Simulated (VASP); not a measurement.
# GaN (Pmc2_1) in VASP: a series of runs

GaN is run at these levels: LDA; tasks: single point.

Everything below comes from runs of VASP 6.6.1. Logs are shortened: lines on timing, memory, paths and dates and some standing lists are left out, and cuts for length are marked.

### 1 The cell of the first run

It takes space group Pmc2_1 (No. 26, orthorhombic). Conventional cell: a = 3.152 Å, b = 5.459 Å, c = 5.138 Å, α = 90.00°, β = 90.00°, γ = 90.00°. Ga (site symmetry m) has 4 N at 1.88 to 2.05 Å within 2.5 Å. Within 2.5 Å of Ga (site symmetry m) lie 4 N at 1.85 to 1.99 Å. Within 2.6 Å of N (site symmetry m) lie 4 Ga at 1.93 to 2.05 Å. N (site symmetry m) has 4 Ga at 1.85 to 1.99 Å within 2.5 Å.

### 2 Single point, LDA (atoms displaced along several vibrational modes)

Input file INCAR:

```
SYSTEM = GaN
PREC = Accurate
ENCUT = 520
EDIFF = 1E-6
ISMEAR = 0
SIGMA = 0.05
LREAL = .False.
LASPH = .True.
NELM = 100
ALGO = Normal
ISIF = 2
LWAVE = .False.
LCHARG = .True.
GGA = CA
LELF = .True.
LVHAR = .True.
NBANDS = 46
```

Input file KPOINTS:

```
regular mesh
0
Gamma
  8 6 6
  0 0 0
```

Input file POSCAR:

```
GaN
1.0
   -3.1515767111      0.0000000000      0.0000000000
    0.0000000000      0.0000000000     -5.1382481593
    0.0000000000     -5.4586909876      0.0000000000
Ga N
4 4
Direct
    0.5000000000      0.0072394854      0.1764497722
    0.0000000000     -0.0005040227      0.6568789224
    0.0000000000      0.4994959773      0.3431210776
    0.5000000000      0.5072394854      0.8235502278
    0.5000000000      0.6092290661      0.1680681158
    0.0000000000      0.6128224329      0.6652366896
    0.0000000000      0.1128224329      0.3347633104
    0.5000000000      0.1092290661      0.8319318842
```

Potentials or basis: VASP PAW LDA potentials, release 64 (Ga_d, N).

The run is started by

```bash
$ cat potpaw_LDA.64/Ga_d/POTCAR potpaw_LDA.64/N/POTCAR > POTCAR
$ mpirun -np 1 vasp_std > vasp.out
```

OUTCAR:

```text
SYSTEM = GaN
   PREC = Accurate
   ENCUT = 520
   EDIFF = 1E-6
   ISMEAR = 0
   LREAL = .False.
   LASPH = .True.
   NELM = 100
   ISIF = 2
   GGA = CA

 ion  position               nearest neighbor table
   1  0.500  0.007  0.176-   7 1.88   7 1.88   8 1.95   5 2.05
   2  0.000  0.999  0.657-   7 1.85   8 1.93   8 1.93   6 1.99
   3  0.000  0.499  0.343-   6 1.85   5 1.93   5 1.93   7 1.99
   4  0.500  0.507  0.824-   6 1.88   6 1.88   5 1.95   8 2.05
   5  0.500  0.609  0.168-   3 1.93   3 1.93   4 1.95   1 2.05
   6  0.000  0.613  0.665-   3 1.85   4 1.88   4 1.88   2 1.99
   7  0.000  0.113  0.335-   2 1.85   1 1.88   1 1.88   3 1.99
   8  0.500  0.109  0.832-   2 1.93   2 1.93   1 1.95   4 2.05

  LATTYP: Found a simple orthorhombic cell.
 ALAT       =     3.1515767111
 B/A-ratio  =     1.6303738193
 C/A-ratio  =     1.7320508076

  Lattice vectors:

 A1 = (  -3.1515767111,   0.0000000000,   0.0000000000)
 A2 = (   0.0000000000,   0.0000000000,  -5.1382481593)
 A3 = (   0.0000000000,  -5.4586909876,   0.0000000000)

Analysis of symmetry for initial positions (statically):
=====================================================================
 Subroutine PRICEL returns:
 Original cell was already a primitive cell.

 Routine SETGRP: Setting up the symmetry group for a
 simple orthorhombic supercell.

 Subroutine GETGRP returns: Found  4 space group operations
 (whereof  2 operations were pure point group operations)
 out of a pool of  8 trial point group operations.

The static configuration has the point symmetry C_1h.
 The point group associated with its full space group is C_2v.

Analysis of symmetry for dynamics (positions and initial velocities):
=====================================================================
 Subroutine PRICEL returns:
 Original cell was already a primitive cell.

 Routine SETGRP: Setting up the symmetry group for a
 simple orthorhombic supercell.

 Subroutine GETGRP returns: Found  4 space group operations
 (whereof  2 operations were pure point group operations)
 out of a pool of  8 trial point group operations.

The dynamic configuration has the point symmetry C_1h.
 The point group associated with its full space group is C_2v.

 Subroutine INISYM returns: Found  4 space group operations
 (whereof  2 operations are pure point group operations),
 and found     1 'primitive' translations

----------------------------------------------------------------------------------------

                                     Primitive cell

  volume of cell :      88.3958

  direct lattice vectors                    reciprocal lattice vectors
    -3.151576711  0.000000000  0.000000000    -0.317301494  0.000000000  0.000000000
     0.000000000  0.000000000 -5.138248159     0.000000000  0.000000000 -0.194618860
     0.000000000 -5.458690988  0.000000000     0.000000000 -0.183194103  0.000000000

  length of vectors
     3.151576711  5.138248159  5.458690988     0.317301494  0.194618860  0.183194103

  position of ions in fractional coordinates (direct lattice)
     0.500000000  0.007239485  0.176449772
     0.000000000  0.999495977  0.656878922
     0.000000000  0.499495977  0.343121078
     0.500000000  0.507239485  0.823550228
     0.500000000  0.609229066  0.168068116
     0.000000000  0.612822433  0.665236690
     0.000000000  0.112822433  0.334763310
     0.500000000  0.109229066  0.831931884

  ion indices of the primitive-cell ions
   primitive index   ion index
                 1           1
                 2           2
                 3           3
                 4           4
                 5           5
                 6           6
                 7           7
                 8           8

----------------------------------------------------------------------------------------

 KPOINTS: regular mesh

Automatic generation of k-mesh.
 Grid dimensions read from file:
 generate k-points for:    8    6    6

 Generating k-lattice:

  Cartesian coordinates                     Fractional coordinates (reciprocal lattice)
    -0.039662687  0.000000000  0.000000000     0.125000000  0.000000000  0.000000000
     0.000000000  0.000000000 -0.032436477     0.000000000  0.166666667  0.000000000
     0.000000000 -0.030532351  0.000000000     0.000000000  0.000000000  0.166666667

  Length of vectors
     0.039662687  0.032436477  0.030532351

  Shift w.r.t. Gamma in fractional coordinates (k-lattice)
     0.000000000  0.000000000  0.000000000

 Subroutine IBZKPT returns following result:
 ===========================================

 Found     80 irreducible k-points:

 Following reciprocal coordinates:
            Coordinates               Weight
  0.000000  0.000000  0.000000      1.000000
  0.125000  0.000000  0.000000      2.000000
  0.250000  0.000000  0.000000      2.000000
  0.375000  0.000000  0.000000      2.000000
  0.500000  0.000000  0.000000      1.000000
  0.000000  0.166667  0.000000      2.000000
[... 47 lines left out ...]
   GGA     = CA    functional components
   LHFCALC =     F    Hartree Fock is set to
   AEXX    =    0.0000 exact exchange contribution
   IVDW    =     0    specifies the selected vdW correction
   LEPSILON=     F    determine dielectric tensor
   LRPA    =     F    only Hartree local field effects (RPA)
 non-spin polarized calculation
 Gauss-broadening in eV      SIGMA  =   0.05
  energy-cutoff  :      520.00
  volume of cell :       88.40
 maximum number of plane-waves:      2408
 NGX is ok and might be reduce to    24

 number of electron      71.9999970 magnetization

 Free energy of the ion-electron system (eV)
  ---------------------------------------------------
  ext. energy  EPLUGINS =         0.00000000
  ---------------------------------------------------
  free energy    TOTEN  =       -55.49152724 eV

  energy without entropy =      -55.49152724  energy(sigma->0) =      -55.49152724

 E-fermi :   5.8144     XC(G=0): -12.2958

 val. band max:        5.5507265575   @ k =   0.0000   0.0000   0.0000
 cond. band min:       7.5887980123   @ k =   0.0000   0.0000   0.0000
 fundamental gap:      2.0380714548
 Fermi energy:         5.8144436735

 k-point     1 :       0.0000    0.0000    0.0000
  band No.  band energies     occupation
      1     -10.8557      2.00000
      2     -10.1184      2.00000
      3      -9.4866      2.00000
      4      -9.4623      2.00000
      5      -8.1964      2.00000
      6      -8.1896      2.00000
[... 38 lines left out ...]
     45      15.3291      0.00000
     46      15.5254      0.00000

 k-point     2 :       0.1250    0.0000    0.0000
  band No.  band energies     occupation
      1     -10.7402      2.00000
      2     -10.0775      2.00000
      3      -9.4746      2.00000
      4      -9.4318      2.00000
      5      -8.1794      2.00000
      6      -8.1727      2.00000
[... 38 lines left out ...]
     45      15.4381      0.00000
     46      15.4469      0.00000

 k-point     3 :       0.2500    0.0000    0.0000
  band No.  band energies     occupation
      1     -10.4588      2.00000
      2      -9.9874      2.00000
      3      -9.4454      2.00000
      4      -9.3697      2.00000
      5      -8.1568      2.00000
      6      -8.1294      2.00000
[... 38 lines left out ...]
     45      14.9634      0.00000
     46      15.1891      0.00000

 k-point     4 :       0.3750    0.0000    0.0000
  band No.  band energies     occupation
      1     -10.1915      2.00000
      2      -9.9112      2.00000
      3      -9.4123      2.00000
      4      -9.3242      2.00000
      5      -8.1521      2.00000
      6      -8.1104      2.00000
[... 920 lines left out ...]
     45      15.1756      0.00000
     46      15.8111      0.00000

 k-point    23 :       0.2500    0.0000    0.1667
  band No.  band energies     occupation
      1     -10.4216      2.00000
      2      -9.9915      2.00000
      3      -9.4549      2.00000
      4      -9.3654      2.00000
      5      -8.1521      2.00000
      6      -8.1241      2.00000
[... 38 lines left out ...]
     45      14.8300      0.00000
     46      15.4160      0.00000

 k-point    24 :       0.3750    0.0000    0.1667
  band No.  band energies     occupation
      1     -10.1815      2.00000
      2      -9.9121      2.00000
      3      -9.4205      2.00000
      4      -9.3227      2.00000
      5      -8.1446      2.00000
      6      -8.1034      2.00000
[... 38 lines left out ...]
     45      14.9290      0.00000
     46      15.1909      0.00000

 [... further k-points ...]

------------------------ aborting loop because EDIFF is reached ----------------------------------------

  FORCE on cell =-STRESS in cart. coord.  units (eV):
  Direction    XX          YY          ZZ          XY          YZ          ZX
  --------------------------------------------------------------------------------------
  -------------------------------------------------------------------------------------
  Total        2.9452606      3.0387979     -1.8030822      0.0000000      0.0000000      0.0000000
  in kB       53.3829839     55.0783507    -32.6809483      0.0000000      0.0000000      0.0000000
  external PRESSURE =      25.2601288 kB  Pullay stress =       0.0000000 kB

 VOLUME and BASIS-vectors are now :
 -----------------------------------------------------------------------------
  energy-cutoff  :      520.00
  volume of cell :       88.40
      direct lattice vectors                 reciprocal lattice vectors
    -3.151576711  0.000000000  0.000000000    -0.317301494  0.000000000  0.000000000
     0.000000000  0.000000000 -5.138248159     0.000000000  0.000000000 -0.194618860
     0.000000000 -5.458690988  0.000000000     0.000000000 -0.183194103  0.000000000

 POSITION                                       TOTAL-FORCE (eV/Angst)
 -----------------------------------------------------------------------------------
     -1.57579     -0.96318     -0.03720         0.000000      1.488449      1.236861
      0.00000     -3.58570     -5.13566         0.000000     -1.620522      0.473308
      0.00000     -1.87299     -2.56653         0.000000      1.620522      0.473308
     -1.57579     -4.49551     -2.60632         0.000000     -1.488449      1.236861
     -1.57579     -0.91743     -3.13037         0.000000      0.020284     -0.760508
      0.00000     -3.63132     -3.14883         0.000000     -0.188621     -0.949660
      0.00000     -1.82737     -0.57971         0.000000      0.188621     -0.949660
     -1.57579     -4.54126     -0.56125         0.000000     -0.020284     -0.760508
 -----------------------------------------------------------------------------------
    total drift:                               -0.000000     -0.000000      0.000048

  FREE ENERGIE OF THE ION-ELECTRON SYSTEM (eV)
  ---------------------------------------------------
  free  energy   TOTEN  =       -55.4915272374 eV

  energy  without entropy=      -55.4915272374  energy(sigma->0) =      -55.49152724
```

Run time: 3.7 min. Hardware: 1 thread of Intel Xeon Platinum 8259CL at 2.50GHz (Skylake/Cascade Lake), shared host; peak memory 0.33 GiB.

Results:

```
Free energy            : -55.4915 eV
Pressure               : 2.5 GPa
Largest force          : 1.935 eV/Å
Band gap on the k mesh : 2.04 eV
```

Forces on the atoms (eV/Å):
```
Ga   0.000  1.488  1.237
Ga   0.000 -1.621  0.473
Ga   0.000  1.621  0.473
Ga   0.000 -1.488  1.237
N    0.000  0.020 -0.761
N    0.000 -0.189 -0.950
N    0.000  0.189 -0.950
N    0.000 -0.020 -0.761
```

Caveat: the cell differs from its parent crystal (atoms displaced along several vibrational modes); the stress differs along the axes, from -3 to 6 GPa; forces of over 1 eV/Å act on the atoms, so gaps and moduli don't describe the material at rest.

### 3 Single point, LDA (atoms displaced along several vibrational modes)

Input file INCAR:

```
PREC = Accurate
ENCUT = 520
EDIFF = 1E-6
ISMEAR = 0
SIGMA = 0.05
LREAL = False
LASPH = True
NELM = 60
ALGO = Normal
ISIF = 2
LWAVE = False
LCHARG = False
NBANDS = 46
```

Input file KPOINTS:

```
regular mesh
0
Gamma
  8 6 6
```

Input file POSCAR:

```
GaN
1.0
   -3.1515767111      0.0000000000      0.0000000000
    0.0000000000      0.0000000000     -5.1382481593
    0.0000000000     -5.4586909876      0.0000000000
Ga N
4 4
Direct
    0.5000000000      0.0011043147      0.1699292470
    0.0000000000     -0.0014768547      0.6634056304
    0.0000000000      0.4985231453      0.3365943696
    0.5000000000      0.5011043147      0.8300707530
    0.5000000000      0.6281176979      0.1671433188
    0.0000000000      0.6293154868      0.6661995100
    0.0000000000      0.1293154868      0.3338004900
    0.5000000000      0.1281176979      0.8328566812
```

Potentials or basis: VASP PAW LDA potentials, release 64 (Ga_d, N).

The run is started by

```bash
$ cat potpaw_LDA.64/Ga_d/POTCAR potpaw_LDA.64/N/POTCAR > POTCAR
$ mpirun -np 1 vasp_std > vasp.out
```

Wall time 3.8 min (1 thread of Intel Xeon Platinum 8259CL at 2.50GHz (Skylake/Cascade Lake), shared host); peak memory 0.33 GiB.

The run converged. Its results:

| Item | Value |
| --- | --- |
| Free energy | -55.7808 eV |
| Pressure | 1.2 GPa |
| Largest force | 0.722 eV/Å |
| Band gap on the k mesh | 2.11 eV |

Forces on the atoms (eV/Å):
```
Ga   0.000  0.447 -0.175
Ga   0.000 -0.455 -0.560
Ga   0.000  0.455 -0.560
Ga   0.000 -0.447 -0.175
N    0.000  0.004  0.332
N    0.000 -0.018  0.403
N    0.000  0.018  0.403
N    0.000 -0.004  0.332
```

Stress tensor (GPa, compression positive):
```
0.08 0.00 0.00
0.00 0.07 0.00
0.00 0.00 3.60
```

Levels at points of the mesh, in eV from the valence-band top:
| k point | band 34 | band 35 | band 36 | band 37 | band 38 | band 39 |
| --- | --- | --- | --- | --- | --- | --- |
| (0.00, 0.00, 0.00) | -0.15 | 0.00 | 0.00 | 2.11 | 4.40 | 4.99 |
| (0.50, 0.00, 0.00) | -2.16 | -2.14 | -2.06 | 5.36 | 5.57 | 6.74 |
| (0.00, 0.50, 0.00) | -0.57 | -0.57 | -0.57 | 4.30 | 4.30 | 4.40 |
| (0.50, 0.50, 0.00) | -1.89 | -1.75 | -1.75 | 5.77 | 5.77 | 5.90 |
| (0.00, 0.00, 0.50) | -0.84 | -0.54 | -0.45 | 4.34 | 4.45 | 5.98 |
| (0.50, 0.00, 0.50) | -2.42 | -1.04 | -0.98 | 4.89 | 5.08 | 5.55 |
| (0.00, 0.50, 0.50) | -1.48 | -1.24 | -1.24 | 5.17 | 5.17 | 5.31 |
| (0.50, 0.50, 0.50) | -2.04 | -1.96 | -1.96 | 4.24 | 4.24 | 4.42 |

Caveat: the cell differs from its parent crystal (atoms displaced along several vibrational modes).

### 4 Single point, LDA (atoms displaced along several vibrational modes)

Input file INCAR:

```
  ALGO = Normal
  EDIFF = 1E-6
  ENCUT = 520
  ISIF = 2
  ISMEAR = 0
  LASPH = T
  LCHARG = F
  LREAL = F
  LWAVE = F
  NBANDS = 46
  NELM = 100
  PREC = Accurate
  SIGMA = 0.05
```

Input file KPOINTS:

```
k-points
0
Gamma
  8 6 6
```

Input file POSCAR:

```
GaN
1.0
   -3.1515767111      0.0000000000      0.0000000000
    0.0000000000      0.0000000000     -5.1382481593
    0.0000000000     -5.4586909876      0.0000000000
Ga N
4 4
Direct
    0.5000000000     -0.0002754889      0.1731933781
    0.0000000000     -0.0054378276      0.6601461449
    0.0000000000      0.4945621724      0.3398538551
    0.5000000000      0.4997245111      0.8268066219
    0.5000000000      0.6408112629      0.1676295081
    0.0000000000      0.6432068407      0.6657418906
    0.0000000000      0.1432068407      0.3342581094
    0.5000000000      0.1408112629      0.8323704919
```

The run is started by

```bash
$ cat potpaw_LDA.64/Ga_d/POTCAR potpaw_LDA.64/N/POTCAR > POTCAR
$ mpirun -np 1 vasp_std > vasp.out
```

Wall time 4.2 min (1 thread of Intel Xeon Platinum 8259CL at 2.50GHz (Skylake/Cascade Lake), shared host); peak memory 0.33 GiB.

The run converged. Its results:

- Free energy: -55.3786 eV
- Pressure: 2.8 GPa
- Largest force: 2.497 eV/Å
- Band gap on the k mesh: 1.99 eV

Forces in eV/Å, atoms in the order of the input:
```
Ga   0.000  0.790 -1.320
Ga   0.000 -0.807 -2.363
Ga   0.000  0.807 -2.363
Ga   0.000 -0.790 -1.320
N    0.000 -0.021  1.617
N    0.000 -0.030  2.067
N    0.000  0.030  2.067
N    0.000  0.021  1.617
```

Stress tensor (GPa, compression positive):
```
-2.98  0.00  0.00
 0.00 -3.02  0.00
 0.00  0.00 14.35
```

Levels at points of the mesh, in eV from the valence-band top:
| k point | band 32 | band 33 | band 34 | band 35 | band 36 | band 37 | band 38 | band 39 | band 40 | band 41 |
| --- | --- | --- | --- | --- | --- | --- | --- | --- | --- | --- |
| (0.00, 0.00, 0.00) | -1.22 | -0.77 | -0.45 | -0.01 | 0.00 | 1.99 | 4.44 | 4.95 | 5.42 | 5.77 |
| (0.50, 0.00, 0.00) | -3.94 | -2.62 | -2.30 | -2.01 | -1.97 | 4.81 | 5.23 | 6.61 | 6.78 | 7.49 |
| (0.00, 0.50, 0.00) | -2.05 | -0.63 | -0.63 | -0.60 | -0.60 | 4.09 | 4.09 | 4.31 | 4.31 | 7.86 |
| (0.50, 0.50, 0.00) | -3.51 | -2.16 | -2.16 | -1.89 | -1.89 | 5.54 | 5.54 | 5.80 | 5.80 | 7.72 |
| (0.00, 0.00, 0.50) | -2.10 | -1.23 | -1.12 | -0.48 | -0.34 | 4.22 | 4.42 | 5.96 | 6.02 | 6.90 |
| (0.50, 0.00, 0.50) | -2.88 | -2.87 | -2.71 | -0.93 | -0.82 | 4.76 | 5.13 | 5.26 | 5.57 | 5.68 |
| (0.00, 0.50, 0.50) | -2.25 | -1.61 | -1.61 | -1.14 | -1.14 | 4.95 | 4.95 | 5.23 | 5.23 | 7.55 |
| (0.50, 0.50, 0.50) | -2.21 | -2.05 | -2.05 | -1.91 | -1.91 | 3.96 | 3.96 | 4.32 | 4.32 | 7.78 |

Caveat: the cell differs from its parent crystal (atoms displaced along several vibrational modes); the stress differs along the axes, from -3 to 14 GPa; forces of over 1 eV/Å act on the atoms, so gaps and moduli don't describe the material at rest.

### 5 Summary

```csv
cell,gap on the mesh (eV),pressure (GPa),largest force (eV/Å)
"as given, atomic positions A",2.04,2.5,1.94
"as given, atomic positions B",2.11,1.2,0.72
"as given, atomic positions C",1.99,2.8,2.50
```

Alike in all rows: task single point; level LDA; potentials or basis VASP PAW LDA potentials, release 64 (Ga_d, N); no spin polarisation; k mesh 8 × 6 × 6; cutoff (eV) 520; smearing gaussian 0.05 eV.

Caveats: forces of over 1 eV/Å act on the atoms, so gaps and moduli don't describe the material at rest (at least some runs); the stress differs along the axes, from -3 to 6 GPa (at least some runs); the stress differs along the axes, from -3 to 14 GPa (at least some runs).

Absolute energies hang on the potentials; compare differences alone.
